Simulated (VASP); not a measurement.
HfPd2N4, 7 atoms in the cell. The structure is tetragonal, space group I422 (No. 97). The conventional cell has a = 5.457 Å, b = 5.457 Å, c = 5.244 Å, α = 90.00°, β = 90.00°, γ = 90.00°. Within 3.1 Å of Hf (site symmetry 422) lie 8 N at 2.33 Å and 4 Pd at 2.73 Å. Within 3.1 Å of Pd (site symmetry 222) lie 8 N at 2.31 to 2.35 Å and 2 Pd at 2.62 Å and 2 Hf at 2.73 Å. Within 3.1 Å of N (site symmetry 2) lie 4 Pd at 2.31 to 2.35 Å and 2 Hf at 2.33 Å and 6 N at 2.62 to 2.73 Å. The cell was generated, and may not be a known phase.

```yaml
Program: VASP 6.6.1
Task: single point
Functional: PBE
Potentials_or_basis: VASP PAW PBE potentials, release 64 (Hf_pv, Pd, N)
Cutoff: 600 eV
k_mesh: 3 × 3 × 3
Occupations: gaussian, width 0.15 eV
Spin: no spin polarisation
Dipole_correction: no
Further_INCAR_settings: ALGO = Normal; EDIFF = 1e-06; NBANDS = 34
```

Potentials or basis: VASP PAW PBE potentials, release 64 (Hf_pv, Pd, N).

The run is started by

```console
$ cat potpaw_PBE.64/Hf_pv/POTCAR potpaw_PBE.64/Pd/POTCAR potpaw_PBE.64/N/POTCAR > POTCAR
$ mpirun -np 1 vasp_std > vasp.out
```

Hardware: 1 thread of Intel Xeon 8259CL, with other jobs on the host.

Q: How long does it take, and how much memory?

A: It took 61 s on 1 thread of Intel Xeon 8259CL, with other jobs on the host, peak memory 0.24 GiB. Counts: scf iterations 18, k points 6.
